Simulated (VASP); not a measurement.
# BN (P6_3/mmc) in VASP: notebook

Runs on BN. Level: PBE. Tasks: single point.

Everything below comes from runs of VASP 6.6.1. Logs are shortened: lines on timing, memory, paths and dates and some standing lists are left out, and cuts for length are marked.

### Step 1. The cell of the first run

The structure is hexagonal, space group P6_3/mmc (No. 194). Conventional cell: a = 2.504 Å, b = 2.504 Å, c = 6.994 Å, α = 90.00°, β = 90.00°, γ = 120.00°. B (site symmetry -6m2) has 3 N at 1.45 Å within 1.9 Å. N (site symmetry -6m2) has 3 B at 1.45 Å within 1.9 Å.

### Step 2. Single point, PBE (strain +0.000 along x and y, +0.050 along z)

File INCAR:

```
SYSTEM = BN
ALGO = Normal
EDIFF = 1E-6
ENCUT = 600
GGA = PE
GGA_COMPAT = .FALSE.
ISIF = 2
ISMEAR = 0
LASPH = .TRUE.
LCHARG = .TRUE.
LELF = .TRUE.
LREAL = .FALSE.
LVHAR = .TRUE.
LWAVE = .FALSE.
NBANDS = 16
NELM = 120
PREC = Accurate
SIGMA = 0.05
```

File KPOINTS:

```
k-points
0
G
  12 12 4
  0 0 0
```

File POSCAR:

```
BN
1.0
    2.5039917043      0.0000000000      0.0000000000
   -1.2519958522      2.1685204268      0.0000000000
    0.0000000000      0.0000000000      6.9942600000
B N
2 2
Direct
    0.3333333333      0.6666666667      0.2500000000
    0.6666666667      0.3333333333      0.7500000000
    0.3333333333      0.6666666667      0.7500000000
    0.6666666667      0.3333333333      0.2500000000
```

Potentials or basis: VASP PAW PBE potentials, release 64 (B, N).

Command:

```bash
$ cat potpaw_PBE.64/B/POTCAR potpaw_PBE.64/N/POTCAR > POTCAR
$ mpirun -np 1 vasp_std > vasp.out
```

OUTCAR:

```text
SYSTEM = BN
   EDIFF = 1E-6
   ENCUT = 600
   GGA = PE
   ISIF = 2
   ISMEAR = 0
   LASPH = .TRUE.
   LREAL = .FALSE.
   NELM = 120
   PREC = Accurate

 ion  position               nearest neighbor table
   1  0.333  0.667  0.250-   4 1.45   4 1.45   4 1.45
   2  0.667  0.333  0.750-   3 1.45   3 1.45   3 1.45
   3  0.333  0.667  0.750-   2 1.45   2 1.45   2 1.45
   4  0.667  0.333  0.250-   1 1.45   1 1.45   1 1.45

  LATTYP: Found a hexagonal cell.
 ALAT       =     2.5039917043
 C/A-ratio  =     2.7932440782

  Lattice vectors:

 A1 = (   2.5039917043,   0.0000000000,   0.0000000000)
 A2 = (  -1.2519958522,   2.1685204268,   0.0000000000)
 A3 = (   0.0000000000,   0.0000000000,   6.9942600000)

Analysis of symmetry for initial positions (statically):
=====================================================================
 Subroutine PRICEL returns:
 Original cell was already a primitive cell.

 Routine SETGRP: Setting up the symmetry group for a
 hexagonal supercell.

 Subroutine GETGRP returns: Found 24 space group operations
 (whereof 12 operations were pure point group operations)
 out of a pool of 24 trial point group operations.

The static configuration has the point symmetry D_3d.
 The point group associated with its full space group is D_6h.

Analysis of symmetry for dynamics (positions and initial velocities):
=====================================================================
 Subroutine PRICEL returns:
 Original cell was already a primitive cell.

 Routine SETGRP: Setting up the symmetry group for a
 hexagonal supercell.

 Subroutine GETGRP returns: Found 24 space group operations
 (whereof 12 operations were pure point group operations)
 out of a pool of 24 trial point group operations.

The dynamic configuration has the point symmetry D_3d.
 The point group associated with its full space group is D_6h.

 Subroutine INISYM returns: Found 24 space group operations
 (whereof 12 operations are pure point group operations),
 and found     1 'primitive' translations

----------------------------------------------------------------------------------------

                                     Primitive cell

  volume of cell :      37.9785

  direct lattice vectors                    reciprocal lattice vectors
     2.503991704  0.000000000  0.000000000     0.399362345  0.230571958  0.000000000
    -1.251995852  2.168520427  0.000000000     0.000000000  0.461143915  0.000000000
     0.000000000  0.000000000  6.994260000     0.000000000  0.000000000  0.142974382

  length of vectors
[... 86 lines left out ...]
   EDIFF  = 0.1E-05   stopping-criterion for ELM
   LREAL  =      F    real-space projection
   EDIFFG = 0.1E-04   stopping-criterion for IOM
   NSW    =      0    number of steps for IOM
   IBRION =     -1    ionic relax: 0-MD 1-quasi-New 2-CG
   NFREE  =      0    steps in history (QN), initial steepest desc. (CG)
   ISIF   =      2    stress and relaxation
   ISYM   =      2    0-nonsym 1-usesym 2-fastsym
   POTIM  = 0.5000    time-step for ionic-motion
   TEBEG  =    0.0;   TEEND  =   0.0 temperature during run
   PSTRESS=    0.0 pullay stress
   NELECT =      16.0000    total number of electrons
   NUPDOWN=      -1.0000    fix difference up-down
   EMIN   =  10.00;   EMAX   =-10.00  energy-range for DOS
   EFERMI =   0.00;   METHOD = LEGACY
   ISMEAR =     0;   SIGMA  =   0.05  broadening in eV -4-tet -1-fermi 0-gaus
   EFERMI_NEDOS =   21; number of points for ismear=-14 and -15
   IALGO  =     38    algorithm
   IMIX   =      4    mixing-type and parameters
     AMIX     =   0.40;   BMIX     =  1.00
     AMIX_MAG =   1.60;   BMIX_MAG =  1.00
  volume/ion in A,a.u.               =       9.49        64.07
  Fermi-wavevector in a.u.,A,eV,Ry     =   1.227257  2.319179 20.492539  1.506159
  Thomas-Fermi vector in A             =   2.362227
   LORBIT       =      0    0 simple, 1 ext, 2 COOP (PROOUT), +10 PAW based schemes
   GGA     = PE    functional components
   LHFCALC =     F    Hartree Fock is set to
   AEXX    =    0.0000 exact exchange contribution
   IVDW    =     0    specifies the selected vdW correction
   LEPSILON=     F    determine dielectric tensor
   LRPA    =     F    only Hartree local field effects (RPA)
 non-spin polarized calculation
 Gauss-broadening in eV      SIGMA  =   0.05
  energy-cutoff  :      600.00
  volume of cell :       37.98
 maximum number of plane-waves:      1293
 NGX is ok and might be reduce to    20

 number of electron      16.0000000 magnetization

 Free energy of the ion-electron system (eV)
  ---------------------------------------------------
  ext. energy  EPLUGINS =         0.00000000
  ---------------------------------------------------
  free energy    TOTEN  =       -35.18577550 eV

  energy without entropy =      -35.18577550  energy(sigma->0) =      -35.18577550

 E-fermi :   2.1633     XC(G=0):  -9.7266

 val. band max:        1.8682755904   @ k =   0.3333   0.3333   0.5000
 cond. band min:       6.2222747862   @ k =   0.5000   0.0000   0.0000
 fundamental gap:      4.3539991958
 Fermi energy:         2.1633193582

 k-point     1 :       0.0000    0.0000    0.0000
  band No.  band energies     occupation
      1     -15.8866      2.00000
      2     -15.6909      2.00000
      3      -4.1375      2.00000
      4      -2.4977      2.00000
      5       0.5365      2.00000
      6       0.5365      2.00000
[... 433 lines left out ...]
      3      -5.0115      2.00000
      4      -4.9774      2.00000
      5      -1.7102      2.00000
      6      -1.6839      2.00000
[... 8 lines left out ...]
     15      18.3978      0.00000
     16      20.4464      0.00000

 [... further k-points ...]
[... 5 lines left out ...]
  --------------------------------------------------------------------------------------
  -------------------------------------------------------------------------------------
  Total        0.7921814      0.7921814      0.3166069     -0.0000000     -0.0000000      0.0000000
  in kB       33.4192781     33.4192781     13.3565023     -0.0000000     -0.0000000      0.0000000
  external PRESSURE =      26.7316861 kB  Pullay stress =       0.0000000 kB

 VOLUME and BASIS-vectors are now :
 -----------------------------------------------------------------------------
  energy-cutoff  :      600.00
  volume of cell :       37.98
      direct lattice vectors                 reciprocal lattice vectors
     2.503991704  0.000000000  0.000000000     0.399362345  0.230571958  0.000000000
    -1.251995852  2.168520427  0.000000000     0.000000000  0.461143915  0.000000000
     0.000000000  0.000000000  6.994260000     0.000000000  0.000000000  0.142974382

 POSITION                                       TOTAL-FORCE (eV/Angst)
 -----------------------------------------------------------------------------------
     -0.00000      1.44568      1.74856         0.000000     -0.000000      0.000000
      1.25200      0.72284      5.24569        -0.000000      0.000000      0.000000
     -0.00000      1.44568      5.24569        -0.000000      0.000000      0.000000
      1.25200      0.72284      1.74856         0.000000     -0.000000      0.000000
 -----------------------------------------------------------------------------------
    total drift:                               -0.000000      0.000000      0.000000

  FREE ENERGIE OF THE ION-ELECTRON SYSTEM (eV)
  ---------------------------------------------------
  free  energy   TOTEN  =       -35.1857754953 eV

  energy  without entropy=      -35.1857754953  energy(sigma->0) =      -35.18577550
```

OSZICAR:

```text
N       E                     dE             d eps       ncg     rms          rms(c)
DAV:   1     0.580911155720E+02    0.58091E+02   -0.85195E+03  1824   0.102E+03
DAV:   2    -0.348334945343E+02   -0.92925E+02   -0.83306E+02  2512   0.241E+02
DAV:   3    -0.387862943309E+02   -0.39528E+01   -0.39340E+01  2456   0.502E+01
DAV:   4    -0.388144375758E+02   -0.28143E-01   -0.28140E-01  2184   0.447E+00
DAV:   5    -0.388147252890E+02   -0.28771E-03   -0.28771E-03  2480   0.437E-01    0.113E+01
DAV:   6    -0.355570754934E+02    0.32576E+01   -0.53339E+00  2408   0.186E+01    0.502E+00
DAV:   7    -0.352692959490E+02    0.28778E+00   -0.58938E-01  2424   0.564E+00    0.315E+00
DAV:   8    -0.351895480125E+02    0.79748E-01   -0.25368E-01  2336   0.338E+00    0.495E-01
DAV:   9    -0.351844971124E+02    0.50509E-02   -0.16991E-02  2080   0.110E+00    0.199E-01
DAV:  10    -0.351856334737E+02   -0.11364E-02   -0.14312E-03  2064   0.293E-01    0.364E-02
DAV:  11    -0.351857626716E+02   -0.12920E-03   -0.11818E-04  2264   0.894E-02    0.271E-02
DAV:  12    -0.351857753364E+02   -0.12665E-04   -0.33768E-05  1984   0.414E-02    0.309E-03
DAV:  13    -0.351857754953E+02   -0.15893E-06   -0.93300E-07  2048   0.755E-03
   1 F= -.35185775E+02 E0= -.35185775E+02  d E =-.149406E-18
```

stdout:

```text
POSCAR found type information on POSCAR B N
 POSCAR found :  2 types and       4 ions
 scaLAPACK will be used
 LDA part: xc-table for (Slater+PW92), standard interpolation
 POSCAR, INCAR and KPOINTS ok, starting setup
 FFT: planning ... GRIDC
 FFT: planning ... GRID_SOFT
 FFT: planning ... GRID
 WAVECAR not read
 entering main loop
```

It took 64 s on 1 thread of Intel Xeon (Emerald Rapids), shared host; peak memory 0.17 GiB.

What came out:

```yaml
Free_energy: -35.1858 eV
Pressure: 2.7 GPa
Band_gap_on_the_k_mesh: 4.35 eV (least direct gap 4.66 eV)
```

Stress tensor (GPa, compression positive):
```
3.34 0.00 0.00
0.00 3.34 0.00
0.00 0.00 1.34
```

Caveat: the cell differs from its parent crystal (strain +0.000 along x and y, +0.050 along z); this functional lacks dispersion, which binds layers or chains, so the pressure and a relaxed spacing across them are unreliable. A k mesh can miss the band edges.

### Step 3. Single point, PBE (strain +0.050 along x and y, -0.050 along z)

Edit INCAR of step 2 so:

```diff
@@ -9,6 +9,4 @@
 LASPH = .TRUE.
-LCHARG = .TRUE.
-LELF = .TRUE.
+LCHARG = .FALSE.
 LREAL = .FALSE.
-LVHAR = .TRUE.
 LWAVE = .FALSE.
```

KPOINTS is that of step 2.

File POSCAR:

```
BN
1.0
    2.6291912895      0.0000000000      0.0000000000
   -1.3145956448      2.2769464481      0.0000000000
    0.0000000000      0.0000000000      6.3281400000
B N
2 2
Direct
    0.3333333333      0.6666666667      0.2500000000
    0.6666666667      0.3333333333      0.7500000000
    0.3333333333      0.6666666667      0.7500000000
    0.6666666667      0.3333333333      0.2500000000
```

Potentials or basis: VASP PAW PBE potentials, release 64 (B, N).

Command:

```bash
$ cat potpaw_PBE.64/B/POTCAR potpaw_PBE.64/N/POTCAR > POTCAR
$ mpirun -np 1 vasp_std > vasp.out
```

OUTCAR:

```text
SYSTEM = BN
   EDIFF = 1E-6
   ENCUT = 600
   GGA = PE
   ISIF = 2
   ISMEAR = 0
   LASPH = .TRUE.
   LREAL = .FALSE.
   NELM = 120
   PREC = Accurate

 ion  position               nearest neighbor table
   1  0.333  0.667  0.250-   4 1.52   4 1.52   4 1.52
   2  0.667  0.333  0.750-   3 1.52   3 1.52   3 1.52
   3  0.333  0.667  0.750-   2 1.52   2 1.52   2 1.52
   4  0.667  0.333  0.250-   1 1.52   1 1.52   1 1.52

  LATTYP: Found a hexagonal cell.
 ALAT       =     2.6291912895
 C/A-ratio  =     2.4068769835

  Lattice vectors:

 A1 = (   2.6291912895,   0.0000000000,   0.0000000000)
 A2 = (  -1.3145956448,   2.2769464481,   0.0000000000)
 A3 = (   0.0000000000,   0.0000000000,   6.3281400000)

Analysis of symmetry for initial positions (statically):
=====================================================================
 Subroutine PRICEL returns:
 Original cell was already a primitive cell.

 Routine SETGRP: Setting up the symmetry group for a
 hexagonal supercell.

 Subroutine GETGRP returns: Found 24 space group operations
 (whereof 12 operations were pure point group operations)
 out of a pool of 24 trial point group operations.

The static configuration has the point symmetry D_3d.
 The point group associated with its full space group is D_6h.

Analysis of symmetry for dynamics (positions and initial velocities):
=====================================================================
 Subroutine PRICEL returns:
 Original cell was already a primitive cell.

 Routine SETGRP: Setting up the symmetry group for a
 hexagonal supercell.

 Subroutine GETGRP returns: Found 24 space group operations
 (whereof 12 operations were pure point group operations)
 out of a pool of 24 trial point group operations.

The dynamic configuration has the point symmetry D_3d.
 The point group associated with its full space group is D_6h.

 Subroutine INISYM returns: Found 24 space group operations
 (whereof 12 operations are pure point group operations),
 and found     1 'primitive' translations

[... 115 lines left out ...]
   IALGO  =     38    algorithm
   IMIX   =      4    mixing-type and parameters
     AMIX     =   0.40;   BMIX     =  1.00
     AMIX_MAG =   1.60;   BMIX_MAG =  1.00
  volume/ion in A,a.u.               =       9.47        63.91
  Fermi-wavevector in a.u.,A,eV,Ry     =   1.228281  2.321115 20.526765  1.508675
  Thomas-Fermi vector in A             =   2.363213
   LORBIT       =      0    0 simple, 1 ext, 2 COOP (PROOUT), +10 PAW based schemes
   GGA     = PE    functional components
   LHFCALC =     F    Hartree Fock is set to
   AEXX    =    0.0000 exact exchange contribution
   IVDW    =     0    specifies the selected vdW correction
   LEPSILON=     F    determine dielectric tensor
   LRPA    =     F    only Hartree local field effects (RPA)
 non-spin polarized calculation
 Gauss-broadening in eV      SIGMA  =   0.05
  energy-cutoff  :      600.00
  volume of cell :       37.88
 maximum number of plane-waves:      1280
 NGX is ok and might be reduce to    24

 number of electron      16.0000001 magnetization

 Free energy of the ion-electron system (eV)
  ---------------------------------------------------
  ext. energy  EPLUGINS =         0.00000000
  ---------------------------------------------------
  free energy    TOTEN  =       -34.66761201 eV

  energy without entropy =      -34.66761201  energy(sigma->0) =      -34.66761201

 E-fermi :   2.3853     XC(G=0): -10.0751

 val. band max:        2.1268345662   @ k =   0.3333   0.2500   0.0000
 cond. band min:       6.0380808792   @ k =   0.5000   0.0000   0.0000
 fundamental gap:      3.9112463129
 Fermi energy:         2.3853253592

 k-point     1 :       0.0000    0.0000    0.0000
  band No.  band energies     occupation
      1     -14.9755      2.00000
      2     -14.5378      2.00000
      3      -3.7137      2.00000
      4      -0.9497      2.00000
      5       0.5669      2.00000
      6       0.5669      2.00000
[... 433 lines left out ...]
      3      -4.5518      2.00000
      4      -4.4471      2.00000
      5      -1.3862      2.00000
      6      -1.3026      2.00000
[... 8 lines left out ...]
     15      17.7347      0.00000
     16      18.4367      0.00000

 [... further k-points ...]
[... 5 lines left out ...]
  --------------------------------------------------------------------------------------
  -------------------------------------------------------------------------------------
  Total       -9.7668376     -9.7668376      0.9308981      0.0000000     -0.0000000     -0.0000000
  in kB     -413.0603103   -413.0603103     39.3696588      0.0000000     -0.0000000     -0.0000000
  external PRESSURE =    -262.2503206 kB  Pullay stress =       0.0000000 kB

 VOLUME and BASIS-vectors are now :
 -----------------------------------------------------------------------------
  energy-cutoff  :      600.00
  volume of cell :       37.88
      direct lattice vectors                 reciprocal lattice vectors
     2.629191290  0.000000000  0.000000000     0.380345091  0.219592341  0.000000000
    -1.314595645  2.276946448  0.000000000     0.000000000  0.439184681  0.000000000
     0.000000000  0.000000000  6.328140000     0.000000000  0.000000000  0.158024317

 POSITION                                       TOTAL-FORCE (eV/Angst)
 -----------------------------------------------------------------------------------
     -0.00000      1.51796      1.58204        -0.000000     -0.000000      0.000000
      1.31460      0.75898      4.74611         0.000000      0.000000      0.000000
     -0.00000      1.51796      4.74611         0.000000     -0.000000      0.000000
      1.31460      0.75898      1.58204         0.000000      0.000000      0.000000
 -----------------------------------------------------------------------------------
    total drift:                               -0.000000      0.000000     -0.000000

  FREE ENERGIE OF THE ION-ELECTRON SYSTEM (eV)
  ---------------------------------------------------
  free  energy   TOTEN  =       -34.6676120114 eV

  energy  without entropy=      -34.6676120114  energy(sigma->0) =      -34.66761201
```

stdout:

```text
POSCAR found type information on POSCAR B N
 POSCAR found :  2 types and       4 ions
 scaLAPACK will be used
 LDA part: xc-table for (Slater+PW92), standard interpolation
 POSCAR, INCAR and KPOINTS ok, starting setup
 FFT: planning ... GRIDC
 FFT: planning ... GRID_SOFT
 FFT: planning ... GRID
 WAVECAR not read
 entering main loop
```

Run time: 79 s. Hardware: 1 thread of Intel Xeon (Emerald Rapids), shared host; peak memory 0.19 GiB.

What came out:

```
Free energy            : -34.6676 eV
Pressure               : -26.2 GPa
Band gap on the k mesh : 3.91 eV (least direct gap 4.16 eV)
```

Caveat: the cell differs from its parent crystal (strain +0.050 along x and y, -0.050 along z); the stress differs along the axes, from -41 to 4 GPa; this functional lacks dispersion, which binds layers or chains, so the pressure and a relaxed spacing across them are unreliable.

(Part 1 of 2 ends here.)
